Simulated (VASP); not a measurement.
Input of a VASP 6.6.1 run:

File INCAR:

```
  PREC = Accurate
  ENCUT = 600
  EDIFF = 1E-6
  ISMEAR = 0
  SIGMA = 0.1
  LREAL = False
  LASPH = True
  NELM = 60
  ALGO = Fast
  ISIF = 3
  LWAVE = False
  LCHARG = False
  GGA = PE
  IBRION = 2
  NSW = 100
  EDIFFG = -0.01
```

File KPOINTS:

```
Automatic mesh
0
Gamma
  12 12 6
```

File POSCAR:

```
BRu4
1.0
    4.0760018771      0.0000000000      0.0000000000
   -2.0380009385      3.5299211714      0.0000000000
    0.0000000000      0.0000000000      6.1058624537
B Ru
1 4
Direct
    0.0000000000      0.0000000000      0.0000000000
    0.0000000000      0.0000000000      0.6870801374
    0.0000000000      0.0000000000      0.3129198626
    0.3333333333      0.6666666667      0.0000000000
    0.6666666667      0.3333333333      0.0000000000
```

Potentials or basis: VASP PAW PBE potentials, release 64 (B, Ru_pv).

Run with:

```sh
$ cat potpaw_PBE.64/B/POTCAR potpaw_PBE.64/Ru_pv/POTCAR > POTCAR
$ mpirun -np 1 vasp_std > vasp.out
```

(1) What does it give for the relaxed volume?

(2) What does it give for the band gap on the k mesh?

## Answers

(1) 17.58 Å³/atom.

(2) zero (an odd number of electrons rules out a gap without spin polarisation).

Timing: the PBE cell relaxation behind this (5 atoms in its input) took 12 min (wall time) on one MPI rank of virtual AMD Turin. The host was shared with other jobs.
